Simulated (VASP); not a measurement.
Input of a VASP 6.6.1 run:

File INCAR:

```
PREC = Accurate ; ENCUT = 500
EDIFF = 1E-6 ; ISMEAR = 0
SIGMA = 0.02 ; LREAL = False
LASPH = True ; NELM = 120
ALGO = Normal ; ISIF = 2
LWAVE = False ; LCHARG = False
GGA = PE ; NBANDS = 11
GGA_COMPAT = False
```

KPOINTS

```
Automatic mesh
0
Gamma
  10 10 10
```

POSCAR

```
BAs
1.0
    0.0000000000      2.3301939072      2.3301939072
    2.3301939072      0.0000000000      2.3301939072
    2.3301939072      2.3301939072      0.0000000000
B As
1 1
Direct
    0.0000000000      0.0000000000      0.0000000000
    0.2500000000      0.2500000000      0.2500000000
```

Potentials or basis: VASP PAW PBE potentials, release 64 (B, As).

Launch:

```console
$ cat potpaw_PBE.64/B/POTCAR potpaw_PBE.64/As/POTCAR > POTCAR
$ mpirun -np 1 vasp_std > vasp.out
```

Q: What does it give for the pressure?

A: 16.0 GPa.

Q: Estimate the band gap on the k mesh.

A: 1.10 eV (least direct gap 3.37 eV).

Caveat: the cell stands under pressure. Expect the measured gap to be larger: semilocal functionals such as PBE lack the derivative discontinuity.

Cost: the PBE single point behind this (2 atoms in its input) took 8.9 s of wall time on one MPI rank of Intel Xeon 8481C. The host was shared with other jobs.
